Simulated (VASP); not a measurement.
InAs: single point with LDA

InAs:

```xyz
2
Lattice="0.0000 3.0130 3.0130 3.0130 0.0000 3.0130 3.0130 3.0130 0.0000" Properties=species:S:1:pos:R:3 pbc="T T T"
In    0.0000    0.0000    0.0000
As    1.5065    1.5065    1.5065
```

```json
{
  "Program": "VASP 6.6.1",
  "Task": "single point",
  "Functional": "LDA",
  "Potentials or basis": "VASP PAW LDA potentials, release 64 (In_d, As)",
  "Cutoff": "500 eV",
  "k mesh": "10 × 10 × 10",
  "Occupations": "gaussian, width 0.1 eV",
  "Spin": "no spin polarisation",
  "Dipole correction": "no",
  "Further INCAR settings": "ALGO = Normal; EDIFF = 1e-06; NBANDS = 16"
}
```

- Pressure: 0.1 GPa
- Band gap on the k mesh: zero (filled and empty bands touch)

Levels at points of the mesh, in eV from the Fermi level:
| k point | band 5 | band 6 | band 7 | band 8 | band 9 | band 10 | band 11 | band 12 | band 13 | band 14 |
| --- | --- | --- | --- | --- | --- | --- | --- | --- | --- | --- |
| (0.00, 0.00, 0.00) | -14.29 | -12.02 | -0.38 | -0.04 | -0.04 | -0.04 | 3.79 | 3.79 | 3.79 | 7.28 |
| (0.50, 0.00, 0.00) | -14.28 | -10.51 | -5.93 | -1.06 | -1.06 | 0.79 | 4.57 | 4.57 | 6.66 | 8.86 |
| (0.50, 0.50, 0.00) | -14.26 | -9.95 | -6.00 | -2.42 | -2.42 | 1.36 | 1.92 | 9.03 | 9.17 | 9.17 |

Run time: 26 s on 1 thread of Intel Xeon 8481C, on a shared host, peak memory 0.18 GiB.

Caveat: semilocal functionals underestimate gaps, and a narrow one can read as zero; spin-orbit coupling is left out, which moves the levels of the heavy elements.
